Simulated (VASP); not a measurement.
# Sr2Rh (Fm-3m) in VASP: further runs

Runs on Sr2Rh. Level: LDA. Tasks: electric field gradients.

Program: VASP 6.6.1. These are calculated values, not measurements. Logs are shortened: lines on timing, memory, paths and dates and some standing lists are left out, and cuts for length are marked.

### Step 1. The cell of the first run

It takes space group Fm-3m (No. 225, cubic). The conventional cell has a = 7.154 Å, b = 7.154 Å, c = 7.154 Å, α = 90.00°, β = 90.00°, γ = 90.00°. Sr (site symmetry -43m) has 4 Rh at 3.10 Å and 6 Sr at 3.58 Å within 4.1 Å. Rh (site symmetry m-3m) has 8 Sr at 3.10 Å within 4.1 Å.

### Step 2. Electric field gradients, LDA (30.51 Å³/atom)

Input file INCAR:

```
PREC = Accurate
ENCUT = 520
EDIFF = 1E-8
ISMEAR = -1
SIGMA = 0.05
LREAL = F
LASPH = T
NELM = 60
ALGO = Normal
ISIF = 2
LWAVE = F
LCHARG = F
GGA = CA
LEFG = T
NBANDS = 24
```

Input file KPOINTS:

```
Automatic mesh
0
Gamma
  10 10 10
```

Input file POSCAR:

```
Sr2Rh
1.0
    0.0000000000      3.5770589148      3.5770589148
    3.5770589148      0.0000000000      3.5770589148
    3.5770589148      3.5770589148      0.0000000000
Sr Rh
2 1
Direct
    0.7500000000      0.7500000000      0.7500000000
    0.2500000000      0.2500000000      0.2500000000
    0.0000000000      0.0000000000      0.0000000000
```

Potentials or basis: VASP PAW LDA potentials, release 64 (Sr_sv, Rh_pv).

Command:

```
$ cat potpaw_LDA.64/Sr_sv/POTCAR potpaw_LDA.64/Rh_pv/POTCAR > POTCAR
$ mpirun -np 1 vasp_std > vasp.out
```

OUTCAR:

```text
PREC = Accurate
   ENCUT = 520
   EDIFF = 1E-8
   ISMEAR = -1
   LREAL = F
   LASPH = T
   NELM = 60
   ISIF = 2
   GGA = CA

 ion  position               nearest neighbor table
   1  0.750  0.750  0.750-   3 3.10   3 3.10   3 3.10   3 3.10   2 3.58   2 3.58   2 3.58   2 3.58
                             2 3.58   2 3.58
   2  0.250  0.250  0.250-   3 3.10   3 3.10   3 3.10   3 3.10   1 3.58   1 3.58   1 3.58   1 3.58
                             1 3.58   1 3.58
   3  0.000  0.000  0.000-   1 3.10   2 3.10   1 3.10   1 3.10   2 3.10   1 3.10   2 3.10   2 3.10

  LATTYP: Found a face centered cubic cell.
 ALAT       =     7.1541178296

  Lattice vectors:

 A1 = (   0.0000000000,   3.5770589148,   3.5770589148)
 A2 = (   3.5770589148,   0.0000000000,   3.5770589148)
 A3 = (   3.5770589148,   3.5770589148,   0.0000000000)

Analysis of symmetry for initial positions (statically):
=====================================================================
 Subroutine PRICEL returns:
 Original cell was already a primitive cell.

 Routine SETGRP: Setting up the symmetry group for a
 face centered cubic supercell.

 Subroutine GETGRP returns: Found 48 space group operations
 (whereof 48 operations were pure point group operations)
 out of a pool of 48 trial point group operations.

The static configuration has the point symmetry O_h .

Analysis of symmetry for dynamics (positions and initial velocities):
=====================================================================
 Subroutine PRICEL returns:
 Original cell was already a primitive cell.

 Routine SETGRP: Setting up the symmetry group for a
 face centered cubic supercell.

 Subroutine GETGRP returns: Found 48 space group operations
 (whereof 48 operations were pure point group operations)
 out of a pool of 48 trial point group operations.

The dynamic configuration has the point symmetry O_h .

 Subroutine INISYM returns: Found 48 space group operations
 (whereof 48 operations are pure point group operations),
 and found     1 'primitive' translations

----------------------------------------------------------------------------------------

                                     Primitive cell

  volume of cell :      91.5394

  direct lattice vectors                    reciprocal lattice vectors
     0.000000000  3.577058915  3.577058915    -0.139779638  0.139779638  0.139779638
     3.577058915  0.000000000  3.577058915     0.139779638 -0.139779638  0.139779638
     3.577058915  3.577058915  0.000000000     0.139779638  0.139779638 -0.139779638

  length of vectors
     5.058725231  5.058725231  5.058725231     0.242105435  0.242105435  0.242105435

  position of ions in fractional coordinates (direct lattice)
     0.750000000  0.750000000  0.750000000
     0.250000000  0.250000000  0.250000000
     0.000000000  0.000000000  0.000000000

  ion indices of the primitive-cell ions
   primitive index   ion index
                 1           1
                 2           2
                 3           3

----------------------------------------------------------------------------------------

 KPOINTS: Automatic mesh

Automatic generation of k-mesh.
 Grid dimensions read from file:
 generate k-points for:   10   10   10

 Generating k-lattice:

  Cartesian coordinates                     Fractional coordinates (reciprocal lattice)
    -0.013977964  0.013977964  0.013977964     0.100000000  0.000000000  0.000000000
     0.013977964 -0.013977964  0.013977964     0.000000000  0.100000000  0.000000000
     0.013977964  0.013977964 -0.013977964     0.000000000  0.000000000  0.100000000

  Length of vectors
     0.024210543  0.024210543  0.024210543

  Shift w.r.t. Gamma in fractional coordinates (k-lattice)
     0.000000000  0.000000000  0.000000000

 Subroutine IBZKPT returns following result:
 ===========================================

 Found     47 irreducible k-points:

 Following reciprocal coordinates:
            Coordinates               Weight
  0.000000  0.000000  0.000000      1.000000
  0.100000  0.000000  0.000000      8.000000
  0.200000  0.000000  0.000000      8.000000
  0.300000  0.000000  0.000000      8.000000
  0.400000  0.000000  0.000000      8.000000
  0.500000  0.000000  0.000000      4.000000
[... 16 lines left out ...]
  0.300000  0.300000  0.000000      6.000000
  0.400000  0.300000  0.000000     24.000000
 [... further k-points ...]
   k-points           NKPTS =     47   k-points in BZ     NKDIM =     47   number of bands    NBANDS=     24
   number of dos      NEDOS =    301   number of ions     NIONS =      3
   total plane-waves  NPLWV =  64000
   dimension x,y,z NGX =    40 NGY =   40 NGZ =   40
   dimension x,y,z NGXF=    80 NGYF=   80 NGZF=   80
   ions per type =               2   1
   NGX,Y,Z   is equivalent  to a cutoff of  13.15, 13.15, 13.15 a.u.
   NGXF,Y,Z  is equivalent  to a cutoff of  26.29, 26.29, 26.29 a.u.
 SYSTEM =  unknown system
   PREC   = accura    normal or accurate (medium, high low for compatibility)
   ISTART =      0    job   : 0-new  1-cont  2-samecut
   ICHARG =      2    charge: 1-file 2-atom 10-const
   ISPIN  =      1    spin polarized calculation?
   LNONCOLLINEAR =      F non collinear calculations
   LSORBIT =      F    spin-orbit coupling
   LASPH  =      T    aspherical Exc in radial PAW
   ENCUT  =  520.0 eV  38.22 Ry    6.18 a.u.   9.41  9.41  9.41*2*pi/ulx,y,z
   NELM   =     60;   NELMIN=  2; NELMDL= -5     # of ELM steps
   EDIFF  = 0.1E-07   stopping-criterion for ELM
   LREAL  =      F    real-space projection
   EDIFFG = 0.1E-06   stopping-criterion for IOM
   NSW    =      0    number of steps for IOM
   IBRION =     -1    ionic relax: 0-MD 1-quasi-New 2-CG
   NFREE  =      0    steps in history (QN), initial steepest desc. (CG)
   ISIF   =      2    stress and relaxation
   ISYM   =      2    0-nonsym 1-usesym 2-fastsym
   POTIM  = 0.5000    time-step for ionic-motion
   TEBEG  =    0.0;   TEEND  =   0.0 temperature during run
   PSTRESS=    0.0 pullay stress
   NELECT =      35.0000    total number of electrons
   NUPDOWN=      -1.0000    fix difference up-down
   EMIN   =  10.00;   EMAX   =-10.00  energy-range for DOS
   EFERMI =   0.00;   METHOD = LEGACY
   ISMEAR =    -1;   SIGMA  =   0.05  broadening in eV -4-tet -1-fermi 0-gaus
   EFERMI_NEDOS =   21; number of points for ismear=-14 and -15
   IALGO  =     38    algorithm
   IMIX   =      4    mixing-type and parameters
     AMIX     =   0.40;   BMIX     =  1.00
     AMIX_MAG =   1.60;   BMIX_MAG =  1.00
  volume/ion in A,a.u.               =      30.51       205.91
  Fermi-wavevector in a.u.,A,eV,Ry     =   1.188214  2.245399 19.209427  1.411853
  Thomas-Fermi vector in A             =   2.324349
   LORBIT       =      0    0 simple, 1 ext, 2 COOP (PROOUT), +10 PAW based schemes
   GGA     = CA    functional components
   LHFCALC =     F    Hartree Fock is set to
   AEXX    =    0.0000 exact exchange contribution
   IVDW    =     0    specifies the selected vdW correction
   LEPSILON=     F    determine dielectric tensor
   LRPA    =     F    only Hartree local field effects (RPA)
 non-spin polarized calculation
  energy-cutoff  :      520.00
  volume of cell :       91.54
 maximum number of plane-waves:      2489
 NGX is ok and might be reduce to    40

 number of electron      35.0000001 magnetization

 Free energy of the ion-electron system (eV)
  ---------------------------------------------------
  ext. energy  EPLUGINS =         0.00000000
  ---------------------------------------------------
  free energy    TOTEN  =       -12.81955730 eV

  energy without entropy =      -12.79591362  energy(sigma->0) =      -12.80773546

 E-fermi :   3.2323     XC(G=0):  -9.5131

 val. band max:        3.2137808827   @ k =   0.3000   0.2000   0.0000
 cond. band min:       3.3030749180   @ k =   0.2000   0.2000   0.0000
 fundamental gap:      0.0892940353
 Fermi energy:         3.2322911675

 k-point     1 :       0.0000    0.0000    0.0000
  band No.  band energies     occupation
      1     -41.5636      2.00000
      2     -41.5636      2.00000
      3     -41.5636      2.00000
      4     -31.7930      2.00000
      5     -31.6504      2.00000
      6     -14.1328      2.00000
[... 637 lines left out ...]
     23       6.9133      0.00000
     24       7.6473      0.00000

 [... further k-points ...]

------------------------ aborting loop because EDIFF is reached ----------------------------------------

  FORCE on cell =-STRESS in cart. coord.  units (eV):
  Direction    XX          YY          ZZ          XY          YZ          ZX
  --------------------------------------------------------------------------------------
  -------------------------------------------------------------------------------------
  Total       -0.5710048     -0.5710048     -0.5710048      0.0000000      0.0000000      0.0000000
  in kB       -9.9940626     -9.9940626     -9.9940626      0.0000000      0.0000000      0.0000000
  external PRESSURE =      -9.9940626 kB  Pullay stress =       0.0000000 kB

 VOLUME and BASIS-vectors are now :
 -----------------------------------------------------------------------------
  energy-cutoff  :      520.00
  volume of cell :       91.54
      direct lattice vectors                 reciprocal lattice vectors
     0.000000000  3.577058915  3.577058915    -0.139779638  0.139779638  0.139779638
     3.577058915  0.000000000  3.577058915     0.139779638 -0.139779638  0.139779638
     3.577058915  3.577058915  0.000000000     0.139779638  0.139779638 -0.139779638

 POSITION                                       TOTAL-FORCE (eV/Angst)
 -----------------------------------------------------------------------------------
      5.36559      5.36559      5.36559        -0.000000      0.000000      0.000000
      1.78853      1.78853      1.78853        -0.000000     -0.000000     -0.000000
      0.00000      0.00000      0.00000         0.000000      0.000000     -0.000000
 -----------------------------------------------------------------------------------
    total drift:                               -0.000000      0.000000      0.000000

  FREE ENERGIE OF THE ION-ELECTRON SYSTEM (eV)
  ---------------------------------------------------
  free  energy   TOTEN  =       -12.8195573029 eV

  energy  without entropy=      -12.7959136237  energy(sigma->0) =      -12.80773546

 Electric field gradients (V/A^2)
---------------------------------------------------------------------
 ion       V_xx      V_yy      V_zz      V_xy      V_xz      V_yz
---------------------------------------------------------------------
   1       0.000    -0.000     0.000     0.000     0.000     0.000
   2       0.000    -0.000     0.000     0.000     0.000     0.000
   3      -0.000     0.000     0.000    -0.002    -0.002    -0.002
---------------------------------------------------------------------

 Electric field gradients after diagonalization (V/A^2)
 (convention: |V_zz| > |V_xx| > |V_yy|)
----------------------------------------------------------------------
 ion       V_xx      V_yy      V_zz     asymmetry (V_yy - V_xx)/ V_zz
----------------------------------------------------------------------
   1      -0.000    -0.000     0.000       0.000
   2      -0.000    -0.000     0.000       0.000
   3       0.002     0.002    -0.003       0.000
----------------------------------------------------------------------

           NMR quadrupolar parameters

 Cq : quadrupolar parameter    Cq=e*Q*V_zz/h
 eta: asymmetry parameters     (V_yy - V_xx)/ V_zz
 Q  : nuclear electric quadrupole moment in mb (millibarn)
----------------------------------------------------------------------
 ion       Cq(MHz)       eta       Q (mb)
----------------------------------------------------------------------
   1       0.000       0.000       1.000
   2       0.000       0.000       1.000
   3      -0.000       0.000       1.000
----------------------------------------------------------------------
```

It took 2 min on 1 thread of Intel Xeon 8481C, shared host; peak memory 0.27 GiB.

Results:

- Free energy: -12.8196 eV
- Pressure: -1.0 GPa
- Band gap on the k mesh: zero (an odd number of electrons rules out a gap without spin polarisation)
- Largest electric field gradient by atom: under 0.05 V/Å² on every atom

(Continued in part 2 of 2.)

The gap in the log of VASP goes by the Fermi energy; the results here count the filled bands.